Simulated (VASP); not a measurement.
# Nb (Im-3m) in VASP: a series of runs

Runs on Nb. Level: PBEsol. Tasks: relaxation of volume and atoms at fixed shape, single point.

All numbers are computed with VASP 6.6.1; they aren't measurements. Logs are shortened: lines on timing, memory, paths and dates and some standing lists are left out, and cuts for length are marked.

## (1) The cell of the first run

Symmetry: Im-3m, No. 229, cubic system. Conventional cell: a = 3.328 Å, b = 3.328 Å, c = 3.328 Å, α = 90.00°, β = 90.00°, γ = 90.00°. Nb (site symmetry m-3m) has 14 Nb at 2.88 to 3.33 Å within 3.8 Å.

## (2) Relaxation of volume and atoms at fixed shape, PBEsol

File INCAR:

```
SYSTEM = Nb
ALGO = Normal
EDIFF = 1E-7
EDIFFG = -0.03
ENCUT = 500
GGA = PS
GGA_COMPAT = .FALSE.
IBRION = 2
ISIF = 8
ISMEAR = -1
LASPH = .TRUE.
LCHARG = .FALSE.
LREAL = .FALSE.
LWAVE = .FALSE.
NELM = 120
NELMIN = 4
NSW = 80
PREC = Accurate
SIGMA = 0.1
```

File KPOINTS:

```
k-points
0
G
  9 9 9
  0 0 0
```

File POSCAR:

```
Nb
1.0
   -1.6639500000      1.6639500000      1.6639500000
    1.6639500000     -1.6639500000      1.6639500000
    1.6639500000      1.6639500000     -1.6639500000
Nb
1
Direct
    0.0000000000      0.0000000000      0.0000000000
```

Potentials or basis: VASP PAW PBE potentials, release 64 (Nb_sv).

Command:

```console
cat potpaw_PBE.64/Nb_sv/POTCAR > POTCAR
mpirun -np 1 vasp_std > vasp.out
```

OUTCAR:

```text
SYSTEM = Nb
   EDIFF = 1E-7
   EDIFFG = -0.03
   ENCUT = 500
   GGA = PS
   IBRION = 2
   ISIF = 8
   ISMEAR = -1
   LASPH = .TRUE.
   LREAL = .FALSE.
   NELM = 120
   NELMIN = 4
   NSW = 80
   PREC = Accurate

 ion  position               nearest neighbor table
   1  0.000  0.000  0.000-

  LATTYP: Found a body centered cubic cell.
 ALAT       =     3.3279000000

  Lattice vectors:

 A1 = (  -1.6639500000,   1.6639500000,   1.6639500000)
 A2 = (   1.6639500000,  -1.6639500000,   1.6639500000)
 A3 = (   1.6639500000,   1.6639500000,  -1.6639500000)

Analysis of symmetry for initial positions (statically):
=====================================================================
 Subroutine PRICEL returns:
 Original cell was already a primitive cell.

 Routine SETGRP: Setting up the symmetry group for a
 body centered cubic supercell.

 Subroutine GETGRP returns: Found 48 space group operations
 (whereof 48 operations were pure point group operations)
 out of a pool of 48 trial point group operations.

The static configuration has the point symmetry O_h .

Analysis of symmetry for dynamics (positions and initial velocities):
=====================================================================
 Subroutine PRICEL returns:
 Original cell was already a primitive cell.

 Routine SETGRP: Setting up the symmetry group for a
 body centered cubic supercell.

 Subroutine GETGRP returns: Found 48 space group operations
 (whereof 48 operations were pure point group operations)
 out of a pool of 48 trial point group operations.

The dynamic configuration has the point symmetry O_h .

 Subroutine INISYM returns: Found 48 space group operations
 (whereof 48 operations are pure point group operations),
 and found     1 'primitive' translations

----------------------------------------------------------------------------------------

                                     Primitive cell

  volume of cell :      18.4281

  direct lattice vectors                    reciprocal lattice vectors
    -1.663950000  1.663950000  1.663950000     0.000000000  0.300489798  0.300489798
     1.663950000 -1.663950000  1.663950000     0.300489798  0.000000000  0.300489798
     1.663950000  1.663950000 -1.663950000     0.300489798  0.300489798  0.000000000

  length of vectors
     2.882045941  2.882045941  2.882045941     0.424956748  0.424956748  0.424956748

  position of ions in fractional coordinates (direct lattice)
     0.000000000  0.000000000  0.000000000

  ion indices of the primitive-cell ions
   primitive index   ion index
                 1           1

----------------------------------------------------------------------------------------

 KPOINTS: k-points

Automatic generation of k-mesh.
 Grid dimensions read from file:
 generate k-points for:    9    9    9

 Generating k-lattice:

  Cartesian coordinates                     Fractional coordinates (reciprocal lattice)
     0.000000000  0.033387755  0.033387755     0.111111111  0.000000000  0.000000000
     0.033387755  0.000000000  0.033387755     0.000000000  0.111111111  0.000000000
     0.033387755  0.033387755  0.000000000     0.000000000  0.000000000  0.111111111

  Length of vectors
     0.047217416  0.047217416  0.047217416

  Shift w.r.t. Gamma in fractional coordinates (k-lattice)
     0.000000000  0.000000000  0.000000000

 Subroutine IBZKPT returns following result:
 ===========================================

 Found     35 irreducible k-points:

 Following reciprocal coordinates:
            Coordinates               Weight
  0.000000  0.000000  0.000000      1.000000
  0.111111  0.000000  0.000000     12.000000
  0.222222  0.000000  0.000000     12.000000
  0.333333  0.000000  0.000000     12.000000
  0.444444  0.000000  0.000000     12.000000
  0.111111  0.111111  0.000000     24.000000
[... 16 lines left out ...]
 -0.333333  0.444444  0.111111     48.000000
 -0.444444 -0.444444  0.111111     24.000000
 [... further k-points ...]
   k-points           NKPTS =     35   k-points in BZ     NKDIM =     35   number of bands    NBANDS=     10
   number of dos      NEDOS =    301   number of ions     NIONS =      1
   total plane-waves  NPLWV =  13824
   dimension x,y,z NGX =    24 NGY =   24 NGZ =   24
   dimension x,y,z NGXF=    48 NGYF=   48 NGZF=   48
   ions per type =               1
   NGX,Y,Z   is equivalent  to a cutoff of  13.84, 13.84, 13.84 a.u.
   NGXF,Y,Z  is equivalent  to a cutoff of  27.69, 27.69, 27.69 a.u.
 SYSTEM =  Nb
   PREC   = accura    normal or accurate (medium, high low for compatibility)
   ISTART =      0    job   : 0-new  1-cont  2-samecut
   ICHARG =      2    charge: 1-file 2-atom 10-const
   ISPIN  =      1    spin polarized calculation?
   LNONCOLLINEAR =      F non collinear calculations
   LSORBIT =      F    spin-orbit coupling
   LASPH  =      T    aspherical Exc in radial PAW
   ENCUT  =  500.0 eV  36.75 Ry    6.06 a.u.   5.25  5.25  5.25*2*pi/ulx,y,z
   NELM   =    120;   NELMIN=  4; NELMDL= -5     # of ELM steps
   EDIFF  = 0.1E-06   stopping-criterion for ELM
   LREAL  =      F    real-space projection
   EDIFFG = -.3E-01   stopping-criterion for IOM
   NSW    =     80    number of steps for IOM
   IBRION =      2    ionic relax: 0-MD 1-quasi-New 2-CG
   NFREE  =      1    steps in history (QN), initial steepest desc. (CG)
   ISIF   =      8    stress and relaxation
   ISYM   =      2    0-nonsym 1-usesym 2-fastsym
   POTIM  = 0.5000    time-step for ionic-motion
   TEBEG  =    0.0;   TEEND  =   0.0 temperature during run
   PSTRESS=    0.0 pullay stress
   NELECT =      13.0000    total number of electrons
   NUPDOWN=      -1.0000    fix difference up-down
   EMIN   =  10.00;   EMAX   =-10.00  energy-range for DOS
   EFERMI =   0.00;   METHOD = LEGACY
   ISMEAR =    -1;   SIGMA  =   0.10  broadening in eV -4-tet -1-fermi 0-gaus
   EFERMI_NEDOS =   21; number of points for ismear=-14 and -15
   IALGO  =     38    algorithm
   IMIX   =      4    mixing-type and parameters
     AMIX     =   0.40;   BMIX     =  1.00
     AMIX_MAG =   1.60;   BMIX_MAG =  1.00
  volume/ion in A,a.u.               =      18.43       124.36
  Fermi-wavevector in a.u.,A,eV,Ry     =   1.457345  2.753983 28.896790  2.123854
  Thomas-Fermi vector in A             =   2.574157
   LORBIT       =      0    0 simple, 1 ext, 2 COOP (PROOUT), +10 PAW based schemes
   GGA     = PS    functional components
   LHFCALC =     F    Hartree Fock is set to
   AEXX    =    0.0000 exact exchange contribution
   IVDW    =     0    specifies the selected vdW correction
   LEPSILON=     F    determine dielectric tensor
   LRPA    =     F    only Hartree local field effects (RPA)
 conjugate gradient relaxation of ions
 non-spin polarized calculation
  energy-cutoff  :      500.00
  volume of cell :       18.43
 maximum number of plane-waves:       477
 NGX is ok and might be reduce to    24

--------------------------------------- Ionic step        1  -------------------------------------------

 number of electron      12.9999999 magnetization

 Free energy of the ion-electron system (eV)
  ---------------------------------------------------
  ext. energy  EPLUGINS =         0.00000000
  ---------------------------------------------------
  free energy    TOTEN  =       -10.95701685 eV

  energy without entropy =      -10.91579788  energy(sigma->0) =      -10.93640737

------------------------ aborting loop because EDIFF is reached ----------------------------------------

  FORCE on cell =-STRESS in cart. coord.  units (eV):
  Direction    XX          YY          ZZ          XY          YZ          ZX
  --------------------------------------------------------------------------------------
  -------------------------------------------------------------------------------------
  Total       -1.0273341     -1.0273341     -1.0273341      0.0000000     -0.0000000      0.0000000
  in kB      -89.3185093    -89.3185093    -89.3185093      0.0000000     -0.0000000      0.0000000
  external PRESSURE =     -89.3185093 kB  Pullay stress =       0.0000000 kB

 VOLUME and BASIS-vectors are now :
 -----------------------------------------------------------------------------
  energy-cutoff  :      500.00
  volume of cell :       18.43
      direct lattice vectors                 reciprocal lattice vectors
    -1.663950000  1.663950000  1.663950000     0.000000000  0.300489798  0.300489798
     1.663950000 -1.663950000  1.663950000     0.300489798  0.000000000  0.300489798
     1.663950000  1.663950000 -1.663950000     0.300489798  0.300489798  0.000000000
[... 71 lines left out ...]
 POSITION                                       TOTAL-FORCE (eV/Angst)
 -----------------------------------------------------------------------------------
      0.00000      0.00000      0.00000        -0.000000      0.000000      0.000000
 -----------------------------------------------------------------------------------
    total drift:                                0.000000      0.000000     -0.000000

  FREE ENERGIE OF THE ION-ELECTRON SYSTEM (eV)
  ---------------------------------------------------
  free  energy   TOTEN  =       -10.9846848840 eV

  energy  without entropy=      -10.9461345932  energy(sigma->0) =      -10.96540974

--------------------------------------- Ionic step        4  -------------------------------------------

 number of electron      13.0000001 magnetization

 Free energy of the ion-electron system (eV)
  ---------------------------------------------------
  ext. energy  EPLUGINS =         0.00000000
  ---------------------------------------------------
  free energy    TOTEN  =       -10.98471358 eV

  energy without entropy =      -10.94623948  energy(sigma->0) =      -10.96547653

 E-fermi :  11.5138     XC(G=0): -12.7852

 val. band max:       11.5135643943   @ k =   0.1111   0.0000   0.0000
 cond. band min:      11.7266428188   @ k =   0.1111   0.0000   0.0000
 fundamental gap:      0.2130784245
 Fermi energy:        11.5138137948

 k-point     1 :       0.0000    0.0000    0.0000
  band No.  band energies     occupation
      1     -42.7589      2.00000
      2     -18.0067      2.00000
      3     -18.0067      2.00000
      4     -18.0067      2.00000
      5       5.4425      2.00000
      6      11.8270      0.08361
      7      11.8270      0.08361
      8      11.8270      0.08361
      9      14.8389      0.00000
     10      14.8389      0.00000

 k-point     2 :       0.1111    0.0000    0.0000
  band No.  band energies     occupation
      1     -42.7269      2.00000
      2     -18.1962      2.00000
      3     -18.0639      2.00000
      4     -18.0085      2.00000
      5       5.9565      2.00000
      6      11.5136      1.00125
      7      11.7266      0.21275
      8      12.3325      0.00056
      9      14.4253      0.00000
     10      14.8442      0.00000
[... 274 lines left out ...]
 k-point    24 :      -0.4444   -0.4444    0.1111
  band No.  band energies     occupation
      1     -42.4321      2.00000
      2     -19.3525      2.00000
      3     -18.7120      2.00000
      4     -18.2446      2.00000
      5       8.6047      2.00000
      6      10.5597      1.99986
      7      10.9999      1.98834
      8      13.8223      0.00000
      9      16.8348      0.00000
     10      19.8077      0.00000

 [... further k-points ...]

------------------------ aborting loop because EDIFF is reached ----------------------------------------

  FORCE on cell =-STRESS in cart. coord.  units (eV):
  Direction    XX          YY          ZZ          XY          YZ          ZX
  --------------------------------------------------------------------------------------
  -------------------------------------------------------------------------------------
  Total       -0.0036617     -0.0036617     -0.0036617      0.0000000      0.0000000     -0.0000000
  in kB       -0.3356388     -0.3356388     -0.3356388      0.0000000      0.0000000     -0.0000000
  external PRESSURE =      -0.3356388 kB  Pullay stress =       0.0000000 kB

 VOLUME and BASIS-vectors are now :
 -----------------------------------------------------------------------------
  energy-cutoff  :      500.00
  volume of cell :       17.48
      direct lattice vectors                 reciprocal lattice vectors
    -1.634884416  1.634884416  1.634884416     0.000000000  0.305832018  0.305832018
     1.634884416 -1.634884416  1.634884416     0.305832018  0.000000000  0.305832018
     1.634884416  1.634884416 -1.634884416     0.305832018  0.305832018  0.000000000

 POSITION                                       TOTAL-FORCE (eV/Angst)
 -----------------------------------------------------------------------------------
      0.00000      0.00000      3.26977         0.000000      0.000000     -0.000000
 -----------------------------------------------------------------------------------
    total drift:                               -0.000000      0.000000      0.000000

  FREE ENERGIE OF THE ION-ELECTRON SYSTEM (eV)
  ---------------------------------------------------
  free  energy   TOTEN  =       -10.9847135758 eV

  energy  without entropy=      -10.9462394834  energy(sigma->0) =      -10.96547653

 reached required accuracy - stopping structural energy minimisation
```

It used 37 s of CPU time on 1 thread of Intel Xeon 8481C, on a shared host.

What came out:

- Free energy: -10.9847 eV
- Relaxed volume: 17.48 Å³/atom
- Relaxed cell: a = 2.832 Å, b = 2.832 Å, c = 2.832 Å, α = 109.47°, β = 109.47°, γ = 109.47°
- Space group after relaxing (to 0.1 Å): Im-3m (No. 229)
- Energy gained by relaxing: 27.7 meV/atom
- Ionic steps: 4
- Pressure after relaxing: 0.0 GPa
- Band gap on the k mesh: zero (an odd number of electrons rules out a gap without spin polarisation)

Step by step:
| step | energy change (eV) | largest force (eV/Å) | pressure (GPa) | volume (Å³) |
| --- | --- | --- | --- | --- |
| 1 | 0.0000 | 0.0000 | -8.93 | 18.43 |
| 2 | 0.0788 | 0.0000 | 22.34 | 15.82 |
| 3 | -0.0277 | 0.0000 | -0.31 | 17.51 |
| 4 | -0.0277 | 0.0000 | -0.03 | 17.48 |

Final structure:
```
CELL_PARAMETERS angstrom
-1.63488 1.63488 1.63488
1.63488 -1.63488 1.63488
1.63488 1.63488 -1.63488
ATOMIC_POSITIONS crystal
Nb 0.00000 0.00000 0.00000
```

Levels at points of the mesh, in eV from the Fermi level:
| k point | band 4 | band 5 | band 6 | band 7 | band 8 | band 9 |
| --- | --- | --- | --- | --- | --- | --- |
| (0.00, 0.00, 0.00) | -29.52 | -6.07 | 0.31 | 0.31 | 0.31 | 3.33 |

Caveat: the PAW data sets were made with another functional, which shifts forces and pressure a little.

(Part 1 of 2 ends here.)

The gap in the log of VASP goes by the Fermi energy; the results here count the filled bands.